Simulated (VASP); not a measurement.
The system is Re.

```
CELL_PARAMETERS angstrom
2.76080 0.00000 0.00000
-1.38040 2.39092 0.00000
0.00000 0.00000 4.45820
ATOMIC_POSITIONS crystal
Re 0.66667 0.33333 0.75000
Re 0.33333 0.66667 0.25000
```

```yaml
Program: VASP 6.6.1
Task: relaxation of cell and atoms
Functional: PBEsol
Dispersion: D3(BJ)
Potentials_or_basis: VASP PAW PBE potentials, release 64 (Re)
Cutoff: 600 eV
k_mesh: 11 × 11 × 6
Occupations: fermi-dirac, width 0.05 eV
Spin: no spin polarisation
```

At the start: pressure -11.7 GPa; volume 14.71 Å³/atom.

**Question.** Where does the relaxation end?

**Answer.** Over 4 steps the energy falls by 16.2 meV/atom and the volume is 14.29 Å³/atom (-2.9 %); space group P6_3/mmc (No. 194, to 0.1 Å) before and after.

Step by step:
```tsv
step	energy change (eV)	largest force (eV/Å)	pressure (GPa)	volume (Å³)
1	0.0000	0.0000	-11.67	29.43
2	0.6596	0.0000	71.78	25.10
3	-0.0323	0.0000	-0.73	28.62
4	-0.0324	0.0000	-0.14	28.57
```

Final structure:
```
Re
1.0
     2.73380    0.00000    0.00000
    -1.36690    2.36754    0.00000
     0.00000    0.00000    4.41473
Re
2
Cartesian
  1.3669 0.7892 3.3110
  0.0000 1.5784 1.1037
```

Caveat: the PAW data sets were made with another functional, which shifts forces and pressure a little.

Timing: the PBEsol+D3(BJ) cell relaxation behind this (2 atoms in its input) took 64 s (wall time) on one MPI rank of AMD EPYC 7R13 (Zen 3). The command was `mpirun -np 1 vasp_std > vasp.out`. The host was shared, so the time is rough.
